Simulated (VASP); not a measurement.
# SnSe2 in VASP: single point with PBE+D4

Aim: the single point of SnSe2 with PBE+D4.

Program: VASP 6.6.1. These are calculated values, not measurements. Logs are shortened: lines on timing, memory, paths and dates and some standing lists are left out, and cuts for length are marked.

## Step 1: The cell of the first run

The cell holds a slab with vacuum, 3 atoms: a = 3.792 Å, b = 3.792 Å, c = 24.540 Å, α = 90.00°, β = 90.00°, γ = 120.00°.

## Step 2: Single point, PBE+D4

INCAR

```
PREC     = Accurate       # precision mode
ENCUT    = 400            # plane-wave cutoff, eV
EDIFF    = 1E-6           # SCF threshold, eV
ISMEAR   = 0              # smearing method
SIGMA    = 0.04           # smearing width, eV
LREAL    = F              # projectors in reciprocal space
LASPH    = T              # aspherical terms in the spheres
NELM     = 120            # most SCF steps
ALGO     = Normal         # electronic algorithm
ISIF     = 2              # what is computed and relaxed
LWAVE    = F              # write WAVECAR
LCHARG   = F              # write CHGCAR
LDIPOL   = T            
IDIPOL   = 3            
DIPOL    = 0.5 0.5 0.362
GGA      = PE             # functional
IVDW     = 13             # dispersion correction
NBANDS   = 20             # bands
GGA_COMPAT= F            
NELMDL   = -8
```

KPOINTS

```
Automatic mesh
0
Gamma
  12 12 1
```

POSCAR

```
SnSe2
1.0
    3.7916620937      0.0000000000      0.0000000000
   -1.8958310468      3.2836756957      0.0000000000
    0.0000000000      0.0000000000     24.5400000000
Se Sn
2 1
Direct
    0.3333333333      0.6666666667      0.2968224428
    0.6666666667      0.3333333333      0.4281011808
    0.0000000000      0.0000000000      0.3624245382
```

Potentials or basis: VASP PAW PBE potentials, release 64 (Se, Sn_d).

On the command line:

```bash
$ cat potpaw_PBE.64/Se/POTCAR potpaw_PBE.64/Sn_d/POTCAR > POTCAR
$ mpirun -np 1 vasp_std > vasp.out
```

OUTCAR:

```text
PREC = Accurate
   ENCUT = 400
   EDIFF = 1E-6
   ISMEAR = 0
   LREAL = F
   LASPH = T
   NELM = 120
   ISIF = 2
   GGA = PE
   IVDW = 13
   NELMDL = -8

 ion  position               nearest neighbor table
   1  0.333  0.667  0.297-   3 2.72   3 2.72   3 2.72
   2  0.667  0.333  0.428-   3 2.72   3 2.72   3 2.72
   3  0.000  0.000  0.362-   1 2.72   1 2.72   1 2.72   2 2.72   2 2.72   2 2.72

  LATTYP: Found a hexagonal cell.
 ALAT       =     3.7916620937
 C/A-ratio  =     6.4720957178

  Lattice vectors:

 A1 = (   3.7916620937,   0.0000000000,   0.0000000000)
 A2 = (  -1.8958310468,   3.2836756957,   0.0000000000)
 A3 = (   0.0000000000,   0.0000000000,  24.5400000000)

Analysis of symmetry for initial positions (statically):
=====================================================================
 Subroutine PRICEL returns:
 Original cell was already a primitive cell.

 Routine SETGRP: Setting up the symmetry group for a
 hexagonal supercell.

 Subroutine GETGRP returns: Found  6 space group operations
 (whereof  6 operations were pure point group operations)
 out of a pool of 24 trial point group operations.

The static configuration has the point symmetry C_3v.

Analysis of symmetry for dynamics (positions and initial velocities):
=====================================================================
 Subroutine PRICEL returns:
 Original cell was already a primitive cell.

 Routine SETGRP: Setting up the symmetry group for a
 hexagonal supercell.

 Subroutine GETGRP returns: Found  6 space group operations
 (whereof  6 operations were pure point group operations)
 out of a pool of 24 trial point group operations.

The dynamic configuration has the point symmetry C_3v.

 Subroutine INISYM returns: Found  6 space group operations
 (whereof  6 operations are pure point group operations),
 and found     1 'primitive' translations

----------------------------------------------------------------------------------------

                                     Primitive cell

  volume of cell :     305.5374

  direct lattice vectors                    reciprocal lattice vectors
     3.791662094  0.000000000  0.000000000     0.263736582  0.152268387  0.000000000
    -1.895831047  3.283675696  0.000000000     0.000000000  0.304536773  0.000000000
     0.000000000  0.000000000 24.540000000     0.000000000  0.000000000  0.040749796

  length of vectors
     3.791662094  3.791662094 24.540000000     0.304536773  0.304536773  0.040749796

  position of ions in fractional coordinates (direct lattice)
     0.333333333  0.666666667  0.296822443
     0.666666667  0.333333333  0.428101181
     0.000000000  0.000000000  0.362424538

  ion indices of the primitive-cell ions
   primitive index   ion index
                 1           1
                 2           2
                 3           3

----------------------------------------------------------------------------------------

 KPOINTS: Automatic mesh

Automatic generation of k-mesh.
 Grid dimensions read from file:
 generate k-points for:   12   12    1

 Generating k-lattice:

  Cartesian coordinates                     Fractional coordinates (reciprocal lattice)
     0.021978048  0.012689032  0.000000000     0.083333333 -0.000000000  0.000000000
     0.000000000  0.025378064  0.000000000     0.000000000  0.083333333  0.000000000
     0.000000000  0.000000000  0.040749796     0.000000000  0.000000000  1.000000000

  Length of vectors
     0.025378064  0.025378064  0.040749796

  Shift w.r.t. Gamma in fractional coordinates (k-lattice)
     0.000000000  0.000000000  0.000000000

 Subroutine IBZKPT returns following result:
 ===========================================

 Found     19 irreducible k-points:

 Following reciprocal coordinates:
            Coordinates               Weight
  0.000000  0.000000  0.000000      1.000000
  0.083333  0.000000  0.000000      6.000000
  0.166667 -0.000000  0.000000      6.000000
  0.250000  0.000000  0.000000      6.000000
  0.333333  0.000000  0.000000      6.000000
  0.416667  0.000000  0.000000      6.000000
[... 11 lines left out ...]
  0.333333  0.250000  0.000000     12.000000
  0.333333  0.333333  0.000000      2.000000
   k-points           NKPTS =     19   k-points in BZ     NKDIM =     19   number of bands    NBANDS=     20
   number of dos      NEDOS =    301   number of ions     NIONS =      3
   total plane-waves  NPLWV = 125440
   dimension x,y,z NGX =    28 NGY =   28 NGZ =  160
   dimension x,y,z NGXF=    56 NGYF=   56 NGZF=  320
   ions per type =               2   1
   NGX,Y,Z   is equivalent  to a cutoff of  12.28, 12.28, 10.84 a.u.
   NGXF,Y,Z  is equivalent  to a cutoff of  24.55, 24.55, 21.68 a.u.
 SYSTEM =  unknown system
   PREC   = accura    normal or accurate (medium, high low for compatibility)
   ISTART =      0    job   : 0-new  1-cont  2-samecut
   ICHARG =      2    charge: 1-file 2-atom 10-const
   ISPIN  =      1    spin polarized calculation?
   LNONCOLLINEAR =      F non collinear calculations
   LSORBIT =      F    spin-orbit coupling
   LASPH  =      T    aspherical Exc in radial PAW
   ENCUT  =  400.0 eV  29.40 Ry    5.42 a.u.   6.18  6.18 40.02*2*pi/ulx,y,z
   NELM   =    120;   NELMIN=  2; NELMDL= -8     # of ELM steps
   EDIFF  = 0.1E-05   stopping-criterion for ELM
   LREAL  =      F    real-space projection
   EDIFFG = 0.1E-04   stopping-criterion for IOM
   NSW    =      0    number of steps for IOM
   IBRION =     -1    ionic relax: 0-MD 1-quasi-New 2-CG
   NFREE  =      0    steps in history (QN), initial steepest desc. (CG)
   ISIF   =      2    stress and relaxation
   ISYM   =      2    0-nonsym 1-usesym 2-fastsym
   POTIM  = 0.5000    time-step for ionic-motion
   TEBEG  =    0.0;   TEEND  =   0.0 temperature during run
   PSTRESS=    0.0 pullay stress
   NELECT =      26.0000    total number of electrons
   NUPDOWN=      -1.0000    fix difference up-down
   EMIN   =  10.00;   EMAX   =-10.00  energy-range for DOS
   EFERMI =   0.00;   METHOD = LEGACY
   ISMEAR =     0;   SIGMA  =   0.04  broadening in eV -4-tet -1-fermi 0-gaus
   EFERMI_NEDOS =   21; number of points for ismear=-14 and -15
   IALGO  =     38    algorithm
   IMIX   =      4    mixing-type and parameters
     AMIX     =   0.40;   BMIX     =  1.00
     AMIX_MAG =   1.60;   BMIX_MAG =  1.00
  volume/ion in A,a.u.               =     101.85       687.29
  Fermi-wavevector in a.u.,A,eV,Ry     =   0.720075  1.360745  7.054732  0.518508
  Thomas-Fermi vector in A             =   1.809434
   LORBIT       =      0    0 simple, 1 ext, 2 COOP (PROOUT), +10 PAW based schemes
   GGA     = PE    functional components
   LHFCALC =     F    Hartree Fock is set to
   AEXX    =    0.0000 exact exchange contribution
   IVDW    =    13    specifies the selected vdW correction
   LEPSILON=     F    determine dielectric tensor
   LRPA    =     F    only Hartree local field effects (RPA)
 non-spin polarized calculation
 Gauss-broadening in eV      SIGMA  =   0.04
  energy-cutoff  :      400.00
  volume of cell :      305.54
 maximum number of plane-waves:      5580
 NGX is ok and might be reduce to    28
   NGX = 13   NGY = 13   NGZ = 81

 dipolmoment           0.000000      0.000000     -0.000001 electrons x Angstroem

 number of electron      26.0000010 magnetization

 dipolmoment           0.000000      0.000000      0.000268 electrons x Angstroem

 Free energy of the ion-electron system (eV)
  ---------------------------------------------------
  ext. energy  EPLUGINS =         0.00000000
  ---------------------------------------------------
  free energy    TOTEN  =       -11.83732742 eV

  energy without entropy =      -11.83732742  energy(sigma->0) =      -11.83732742

 E-fermi :  -3.0937     XC(G=0):  -2.8364

 val. band max:       -3.3514600905   @ k =   0.0833   0.0000   0.0000
 cond. band min:      -2.6181782245   @ k =   0.5000   0.0000   0.0000
 fundamental gap:      0.7332818659
 Fermi energy:        -3.0937386959

 k-point     1 :       0.0000    0.0000    0.0000
  band No.  band energies     occupation
      1     -24.5671      2.00000
      2     -24.5671      2.00000
      3     -24.5227      2.00000
      4     -24.5130      2.00000
      5     -24.5130      2.00000
      6     -16.9894      2.00000
[... 12 lines left out ...]
     19       2.1755      0.00000
     20       2.7334      0.00000

 k-point     2 :       0.0833    0.0000    0.0000
  band No.  band energies     occupation
      1     -24.5696      2.00000
      2     -24.5640      2.00000
      3     -24.5208      2.00000
      4     -24.5152      2.00000
      5     -24.5131      2.00000
      6     -16.9210      2.00000
[... 12 lines left out ...]
     19       2.3341      0.00000
     20       2.8581      0.00000

 k-point     3 :       0.1667   -0.0000    0.0000
  band No.  band energies     occupation
      1     -24.5773      2.00000
      2     -24.5562      2.00000
      3     -24.5215      2.00000
      4     -24.5142      2.00000
      5     -24.5127      2.00000
      6     -16.7207      2.00000
[... 12 lines left out ...]
     19       2.7344      0.00000
     20       3.1887      0.00000

 k-point     4 :       0.2500    0.0000    0.0000
  band No.  band energies     occupation
      1     -24.5894      2.00000
      2     -24.5473      2.00000
      3     -24.5283      2.00000
      4     -24.5104      2.00000
      5     -24.5056      2.00000
      6     -16.4057      2.00000
[... 314 lines left out ...]
 k-point    18 :       0.3333    0.2500    0.0000
  band No.  band energies     occupation
      1     -24.5914      2.00000
      2     -24.5633      2.00000
      3     -24.5251      2.00000
      4     -24.5102      2.00000
      5     -24.4894      2.00000
      6     -15.2329      2.00000
[... 12 lines left out ...]
     19       5.1057      0.00000
     20       5.2181      0.00000

 k-point    19 :       0.3333    0.3333    0.0000
  band No.  band energies     occupation
      1     -24.5778      2.00000
      2     -24.5776      2.00000
      3     -24.5169      2.00000
      4     -24.5169      2.00000
      5     -24.4902      2.00000
      6     -15.0522      2.00000
[... 12 lines left out ...]
     19       5.4035      0.00000
     20       5.4099      0.00000

------------------------ aborting loop because EDIFF is reached ----------------------------------------

 vacuum level on the upper side and lower side of the slab       (xc-potential included)        -0.008        -0.011

  DFT-D4 for vdW energy calculation

  Edisp (eV):   -0.89234

  FORCE on cell =-STRESS in cart. coord.  units (eV):
  Direction    XX          YY          ZZ          XY          YZ          ZX
  --------------------------------------------------------------------------------------
  -------------------------------------------------------------------------------------
  Total       0.43338     0.43338    -0.05194     0.00000    -0.00000    -0.00000
  in kB       2.27256     2.27256    -0.27238     0.00000    -0.00000    -0.00000
  external pressure =        1.42 kB  Pullay stress =        0.00 kB

 VOLUME and BASIS-vectors are now :
 -----------------------------------------------------------------------------
  energy-cutoff  :      400.00
  volume of cell :      305.54
      direct lattice vectors                 reciprocal lattice vectors
     3.791662094  0.000000000  0.000000000     0.263736582  0.152268387  0.000000000
    -1.895831047  3.283675696  0.000000000     0.000000000  0.304536773  0.000000000
     0.000000000  0.000000000 24.540000000     0.000000000  0.000000000  0.040749796

 POSITION                                       TOTAL-FORCE (eV/Angst)
 -----------------------------------------------------------------------------------
     -0.00000      2.18912      7.28402        -0.000000      0.000000      0.003664
      1.89583      1.09456     10.50560         0.000000      0.000000     -0.019272
      0.00000      0.00000      8.89390         0.000000     -0.000000      0.015608
 -----------------------------------------------------------------------------------
    total drift:                                0.000000      0.000000      0.000297

  FREE ENERGIE OF THE ION-ELECTRON SYSTEM (eV)
  ---------------------------------------------------
  free  energy   TOTEN  =       -12.7296644596 eV

  energy  without entropy=      -12.7296644596  energy(sigma->0) =      -12.72966446

 vacuum level on the upper side and lower side of the slab         2.493         2.499
```

Wall time 2.1 min (1 thread of Intel Xeon (Emerald Rapids), shared host); peak memory 0.35 GiB.

Results:

```yaml
Free_energy: -12.7297 eV
Largest_force: 0.019 eV/Å
Band_gap_on_the_k_mesh: 0.73 eV (least direct gap 1.11 eV)
Dispersion_energy_per_atom: -0.297 eV
```

Forces in eV/Å, atoms in the order of the input:
```
Se   0.000  0.000  0.004
Se   0.000  0.000 -0.019
Sn   0.000  0.000  0.016
```

Levels at points of the mesh, in eV from the valence-band top:
| k point | band 11 | band 12 | band 13 | band 14 | band 15 | band 16 |
| --- | --- | --- | --- | --- | --- | --- |
| (0.00, 0.00, 0.00) | -0.45 | -0.06 | -0.06 | 1.65 | 3.18 | 4.66 |
| (0.50, 0.00, 0.00) | -2.22 | -0.86 | -0.38 | 0.73 | 4.05 | 5.21 |

Caveat: semilocal functionals underestimate gaps, and a narrow one can read as zero; spin-orbit coupling is left out, which moves the levels of the heavy elements.
